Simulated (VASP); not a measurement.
# GaGe3 in VASP: further runs

The runs below take GaGe3 through single point, with PBE.

All numbers are computed with VASP 6.6.1; they aren't measurements. Logs are shortened: lines on timing, memory, paths and dates and some standing lists are left out, and cuts for length are marked.

### Step 1. The cell of the first run

Symmetry: Pm-3m, No. 221, cubic system. Conventional cell: a = 4.235 Å, b = 4.235 Å, c = 4.235 Å, α = 90.00°, β = 90.00°, γ = 90.00°. Within 3.9 Å of Ge (site symmetry 4/mmm) lie 8 Ge at 2.99 Å and 4 Ga at 2.99 Å. Within 3.9 Å of Ga (site symmetry m-3m) lie 12 Ge at 2.99 Å.

### Step 2. Single point, PBE

INCAR

```
SYSTEM = GaGe3
  PREC = Accurate
  ENCUT = 500
  EDIFF = 1E-6
  ISMEAR = -1
  SIGMA = 0.02
  LREAL = .False.
  LASPH = .True.
  NELM = 120
  ALGO = Normal
  ISIF = 2
  LWAVE = .False.
  LCHARG = .False.
  GGA = PE
  NBANDS = 36
  GGA_COMPAT = .False.
```

KPOINTS

```
regular mesh
0
Gamma
  8 8 8
  0 0 0
```

POSCAR

```
GaGe3
1.0
    4.2352462168      0.0000000000      0.0000000000
    0.0000000000      4.2352462168      0.0000000000
    0.0000000000      0.0000000000      4.2352462168
Ge Ga
3 1
Direct
    0.5000000000      0.5000000000      0.0000000000
    0.5000000000      0.0000000000      0.5000000000
    0.0000000000      0.5000000000      0.5000000000
    0.0000000000      0.0000000000      0.0000000000
```

Potentials or basis: VASP PAW PBE potentials, release 64 (Ge_d, Ga_d).

Started as:

```
$ cat potpaw_PBE.64/Ge_d/POTCAR potpaw_PBE.64/Ga_d/POTCAR > POTCAR
$ mpirun -np 1 vasp_std > vasp.out
```

OUTCAR:

```text
SYSTEM = GaGe3
   PREC = Accurate
   ENCUT = 500
   EDIFF = 1E-6
   ISMEAR = -1
   LREAL = .False.
   LASPH = .True.
   NELM = 120
   ISIF = 2
   GGA = PE

 ion  position               nearest neighbor table
   1  0.500  0.500  0.000-
   2  0.500  0.000  0.500-
   3  0.000  0.500  0.500-
   4  0.000  0.000  0.000-

  LATTYP: Found a simple cubic cell.
 ALAT       =     4.2352462168

  Lattice vectors:

 A1 = (   4.2352462168,   0.0000000000,   0.0000000000)
 A2 = (   0.0000000000,   4.2352462168,   0.0000000000)
 A3 = (   0.0000000000,   0.0000000000,   4.2352462168)

Analysis of symmetry for initial positions (statically):
=====================================================================
 Subroutine PRICEL returns:
 Original cell was already a primitive cell.

 Routine SETGRP: Setting up the symmetry group for a
 simple cubic supercell.

 Subroutine GETGRP returns: Found 48 space group operations
 (whereof 48 operations were pure point group operations)
 out of a pool of 48 trial point group operations.

The static configuration has the point symmetry O_h .

Analysis of symmetry for dynamics (positions and initial velocities):
=====================================================================
 Subroutine PRICEL returns:
 Original cell was already a primitive cell.

 Routine SETGRP: Setting up the symmetry group for a
 simple cubic supercell.

 Subroutine GETGRP returns: Found 48 space group operations
 (whereof 48 operations were pure point group operations)
 out of a pool of 48 trial point group operations.

The dynamic configuration has the point symmetry O_h .

 Subroutine INISYM returns: Found 48 space group operations
 (whereof 48 operations are pure point group operations),
 and found     1 'primitive' translations

----------------------------------------------------------------------------------------

                                     Primitive cell

  volume of cell :      75.9689

  direct lattice vectors                    reciprocal lattice vectors
     4.235246217  0.000000000  0.000000000     0.236113782  0.000000000  0.000000000
     0.000000000  4.235246217  0.000000000     0.000000000  0.236113782  0.000000000
     0.000000000  0.000000000  4.235246217     0.000000000  0.000000000  0.236113782

  length of vectors
     4.235246217  4.235246217  4.235246217     0.236113782  0.236113782  0.236113782

  position of ions in fractional coordinates (direct lattice)
     0.500000000  0.500000000  0.000000000
     0.500000000  0.000000000  0.500000000
     0.000000000  0.500000000  0.500000000
     0.000000000  0.000000000  0.000000000

  ion indices of the primitive-cell ions
   primitive index   ion index
                 1           1
                 2           2
                 3           3
                 4           4

----------------------------------------------------------------------------------------

 KPOINTS: regular mesh

Automatic generation of k-mesh.
 Grid dimensions read from file:
 generate k-points for:    8    8    8

 Generating k-lattice:

  Cartesian coordinates                     Fractional coordinates (reciprocal lattice)
     0.029514223  0.000000000  0.000000000     0.125000000  0.000000000  0.000000000
     0.000000000  0.029514223  0.000000000     0.000000000  0.125000000  0.000000000
     0.000000000  0.000000000  0.029514223     0.000000000  0.000000000  0.125000000

  Length of vectors
     0.029514223  0.029514223  0.029514223

  Shift w.r.t. Gamma in fractional coordinates (k-lattice)
     0.000000000  0.000000000  0.000000000

 Subroutine IBZKPT returns following result:
 ===========================================

 Found     35 irreducible k-points:

 Following reciprocal coordinates:
            Coordinates               Weight
  0.000000  0.000000  0.000000      1.000000
  0.125000  0.000000  0.000000      6.000000
  0.250000  0.000000  0.000000      6.000000
  0.375000  0.000000  0.000000      6.000000
  0.500000  0.000000  0.000000      3.000000
  0.125000  0.125000  0.000000     12.000000
[... 16 lines left out ...]
  0.375000  0.375000  0.125000     24.000000
  0.500000  0.375000  0.125000     24.000000
 [... further k-points ...]
   k-points           NKPTS =     35   k-points in BZ     NKDIM =     35   number of bands    NBANDS=     36
   number of dos      NEDOS =    301   number of ions     NIONS =      4
   total plane-waves  NPLWV =  32768
   dimension x,y,z NGX =    32 NGY =   32 NGZ =   32
   dimension x,y,z NGXF=    64 NGYF=   64 NGZF=   64
   ions per type =               3   1
   NGX,Y,Z   is equivalent  to a cutoff of  12.56, 12.56, 12.56 a.u.
   NGXF,Y,Z  is equivalent  to a cutoff of  25.12, 25.12, 25.12 a.u.
 SYSTEM =  GaGe3
   PREC   = accura    normal or accurate (medium, high low for compatibility)
   ISTART =      0    job   : 0-new  1-cont  2-samecut
   ICHARG =      2    charge: 1-file 2-atom 10-const
   ISPIN  =      1    spin polarized calculation?
   LNONCOLLINEAR =      F non collinear calculations
   LSORBIT =      F    spin-orbit coupling
   LASPH  =      T    aspherical Exc in radial PAW
   ENCUT  =  500.0 eV  36.75 Ry    6.06 a.u.   7.72  7.72  7.72*2*pi/ulx,y,z
   NELM   =    120;   NELMIN=  2; NELMDL= -5     # of ELM steps
   EDIFF  = 0.1E-05   stopping-criterion for ELM
   LREAL  =      F    real-space projection
[... 7 lines left out ...]
   TEBEG  =    0.0;   TEEND  =   0.0 temperature during run
   PSTRESS=    0.0 pullay stress
   NELECT =      55.0000    total number of electrons
   NUPDOWN=      -1.0000    fix difference up-down
   EMIN   =  10.00;   EMAX   =-10.00  energy-range for DOS
   EFERMI =   0.00;   METHOD = LEGACY
   ISMEAR =    -1;   SIGMA  =   0.02  broadening in eV -4-tet -1-fermi 0-gaus
   EFERMI_NEDOS =   21; number of points for ismear=-14 and -15
   IALGO  =     38    algorithm
   IMIX   =      4    mixing-type and parameters
     AMIX     =   0.40;   BMIX     =  1.00
     AMIX_MAG =   1.60;   BMIX_MAG =  1.00
  volume/ion in A,a.u.               =      18.99       128.17
  Fermi-wavevector in a.u.,A,eV,Ry     =   1.469999  2.777895 29.400793  2.160897
  Thomas-Fermi vector in A             =   2.585309
   LORBIT       =      0    0 simple, 1 ext, 2 COOP (PROOUT), +10 PAW based schemes
   GGA     = PE    functional components
   LHFCALC =     F    Hartree Fock is set to
   AEXX    =    0.0000 exact exchange contribution
   IVDW    =     0    specifies the selected vdW correction
   LEPSILON=     F    determine dielectric tensor
   LRPA    =     F    only Hartree local field effects (RPA)
 non-spin polarized calculation
  energy-cutoff  :      500.00
  volume of cell :       75.97
 maximum number of plane-waves:      1956
 NGX is ok and might be reduce to    32

 number of electron      55.0000001 magnetization

 Free energy of the ion-electron system (eV)
  ---------------------------------------------------
  ext. energy  EPLUGINS =         0.00000000
  ---------------------------------------------------
  free energy    TOTEN  =       -15.40836538 eV

  energy without entropy =      -15.40481507  energy(sigma->0) =      -15.40659022

 E-fermi :   6.3878     XC(G=0): -11.1964

 val. band max:        6.3690991750   @ k =   0.5000   0.0000   0.0000
 cond. band min:       6.3925200262   @ k =   0.3750   0.1250   0.1250
 fundamental gap:      0.0234208512
 Fermi energy:         6.3877890891

 k-point     1 :       0.0000    0.0000    0.0000
  band No.  band energies     occupation
      1     -18.3471      2.00000
      2     -18.3471      2.00000
      3     -18.3471      2.00000
      4     -18.3355      2.00000
      5     -18.3022      2.00000
      6     -18.3022      2.00000
[... 28 lines left out ...]
     35      13.2022      0.00000
     36      13.5094      0.00000

 k-point     2 :       0.1250    0.0000    0.0000
  band No.  band energies     occupation
      1     -18.3463      2.00000
      2     -18.3422      2.00000
      3     -18.3422      2.00000
      4     -18.3322      2.00000
      5     -18.3018      2.00000
      6     -18.2993      2.00000
[... 28 lines left out ...]
     35      13.6260      0.00000
     36      14.1119      0.00000

 k-point     3 :       0.2500    0.0000    0.0000
  band No.  band energies     occupation
      1     -18.3444      2.00000
      2     -18.3282      2.00000
      3     -18.3282      2.00000
      4     -18.3234      2.00000
      5     -18.3006      2.00000
      6     -18.2915      2.00000
[... 28 lines left out ...]
     35      13.9749      0.00000
     36      14.3112      0.00000

 k-point     4 :       0.3750    0.0000    0.0000
  band No.  band energies     occupation
      1     -18.3423      2.00000
      2     -18.3123      2.00000
      3     -18.3075      2.00000
      4     -18.3075      2.00000
      5     -18.2987      2.00000
      6     -18.2811      2.00000
[... 28 lines left out ...]
     35      13.0731      0.00000
     36      13.0731      0.00000

 k-point     5 :       0.5000    0.0000    0.0000
  band No.  band energies     occupation
      1     -18.3414      2.00000
      2     -18.3068      2.00000
      3     -18.2965      2.00000
      4     -18.2900      2.00000
      5     -18.2900      2.00000
      6     -18.2757      2.00000
[... 655 lines left out ...]
 k-point    22 :       0.5000    0.2500    0.1250
  band No.  band energies     occupation
      1     -18.3235      2.00000
      2     -18.3075      2.00000
      3     -18.3029      2.00000
      4     -18.2957      2.00000
      5     -18.2877      2.00000
      6     -18.2865      2.00000
[... 28 lines left out ...]
     35      13.0310      0.00000
     36      13.2632      0.00000

 k-point    23 :       0.3750    0.3750    0.1250
  band No.  band energies     occupation
      1     -18.3163      2.00000
      2     -18.3119      2.00000
      3     -18.3043      2.00000
      4     -18.2986      2.00000
      5     -18.2946      2.00000
      6     -18.2838      2.00000
[... 28 lines left out ...]
     35      12.0397      0.00000
     36      15.1365      0.00000

 k-point    24 :       0.5000    0.3750    0.1250
  band No.  band energies     occupation
      1     -18.3106      2.00000
      2     -18.3091      2.00000
      3     -18.3086      2.00000
      4     -18.2973      2.00000
      5     -18.2877      2.00000
      6     -18.2865      2.00000
[... 28 lines left out ...]
     35      13.7707      0.00000
     36      13.8353      0.00000

 [... further k-points ...]

------------------------ aborting loop because EDIFF is reached ----------------------------------------

  FORCE on cell =-STRESS in cart. coord.  units (eV):
  Direction    XX          YY          ZZ          XY          YZ          ZX
  --------------------------------------------------------------------------------------
  -------------------------------------------------------------------------------------
  Total        0.5703095      0.5703095      0.5703095      0.0000000      0.0000000      0.0000000
  in kB       12.0277733     12.0277733     12.0277733      0.0000000      0.0000000      0.0000000
  external PRESSURE =      12.0277733 kB  Pullay stress =       0.0000000 kB

 VOLUME and BASIS-vectors are now :
 -----------------------------------------------------------------------------
  energy-cutoff  :      500.00
  volume of cell :       75.97
      direct lattice vectors                 reciprocal lattice vectors
     4.235246217  0.000000000  0.000000000     0.236113782  0.000000000  0.000000000
     0.000000000  4.235246217  0.000000000     0.000000000  0.236113782  0.000000000
     0.000000000  0.000000000  4.235246217     0.000000000  0.000000000  0.236113782

 POSITION                                       TOTAL-FORCE (eV/Angst)
 -----------------------------------------------------------------------------------
      2.11762      2.11762      0.00000         0.000000      0.000000      0.000000
      2.11762      0.00000      2.11762         0.000000      0.000000      0.000000
      0.00000      2.11762      2.11762         0.000000      0.000000      0.000000
      0.00000      0.00000      0.00000         0.000000      0.000000      0.000000
 -----------------------------------------------------------------------------------
    total drift:                                0.000000     -0.000000     -0.000000

  FREE ENERGIE OF THE ION-ELECTRON SYSTEM (eV)
  ---------------------------------------------------
  free  energy   TOTEN  =       -15.4083653803 eV

  energy  without entropy=      -15.4048150692  energy(sigma->0) =      -15.40659022
```

It used 49 s of CPU time on 1 thread of Intel Xeon 8481C (shared host).

Results:

```
Free energy            : -15.4084 eV
Pressure               : 1.2 GPa
Band gap on the k mesh : zero (an odd number of electrons rules out a gap without spin polarisation)
```

Levels at points of the mesh, in eV from the Fermi level:
| k point | band 26 | band 27 | band 28 | band 29 | band 30 | band 31 |
| --- | --- | --- | --- | --- | --- | --- |
| (0.00, 0.00, 0.00) | -3.85 | -3.27 | 2.73 | 2.73 | 2.73 | 3.66 |
| (0.50, 0.00, 0.00) | -1.93 | -1.34 | -1.34 | -0.02 | 0.24 | 4.66 |
| (0.50, 0.50, 0.00) | -0.08 | -0.08 | 0.10 | 0.28 | 0.28 | 0.78 |
| (0.50, 0.50, 0.50) | -5.00 | -5.00 | -5.00 | 6.90 | 6.90 | 6.95 |

Caveat: an odd number of electrons without spin polarisation forces a metal; a magnetic or distorted state may lie lower.

### Step 3. Single point, PBE

This run uses another cell than the first one, of 19.58 Å³/atom.

INCAR

```
PREC = Accurate
ENCUT = 500
EDIFF = 1E-6
ISMEAR = -1
SIGMA = 0.02
LREAL = False
LASPH = True
NELM = 120
ALGO = Normal
ISIF = 2
LWAVE = False
LCHARG = True
GGA = PE
LELF = True
LVHAR = True
NBANDS = 36
GGA_COMPAT = False
```

KPOINTS

```
Automatic mesh
0
Gamma
  8 8 8
```

POSCAR

```
GaGe3
1.0
    4.2784660000      0.0000000000      0.0000000000
    0.0000000000      4.2784660000      0.0000000000
    0.0000000000      0.0000000000      4.2784660000
Ge Ga
3 1
Direct
    0.5000000000      0.5000000000      0.0000000000
    0.5000000000      0.0000000000      0.5000000000
    0.0000000000      0.5000000000      0.5000000000
    0.0000000000      0.0000000000      0.0000000000
```

Potentials or basis: VASP PAW PBE potentials, release 64 (Ge_d, Ga_d).

Started as:

```
$ cat potpaw_PBE.64/Ge_d/POTCAR potpaw_PBE.64/Ga_d/POTCAR > POTCAR
$ mpirun -np 1 vasp_std > vasp.out
```

It took 79 s on 1 thread of Intel Xeon 8481C, shared host; peak memory 0.22 GiB.

Results (log left out):

```yaml
Free_energy: -15.4134 eV
Pressure: -0.6 GPa
Band_gap_on_the_k_mesh: zero (an odd number of electrons rules out a gap without spin polarisation)
```

Levels at points of the mesh, in eV from the Fermi level:
```tsv
k point	band 26	band 27	band 28	band 29	band 30	band 31
(0.00, 0.00, 0.00)	-3.71	-3.28	2.67	2.67	2.67	3.60
(0.50, 0.00, 0.00)	-1.84	-1.26	-1.26	0.03	0.30	4.44
(0.50, 0.50, 0.00)	-0.12	-0.12	0.14	0.31	0.31	0.72
(0.50, 0.50, 0.50)	-4.82	-4.82	-4.82	6.69	6.69	6.74
```

Caveat: an odd number of electrons without spin polarisation forces a metal; a magnetic or distorted state may lie lower.

(Continued in part 2 of 2.)

The gap in the log of VASP goes by the Fermi energy; the results here count the filled bands.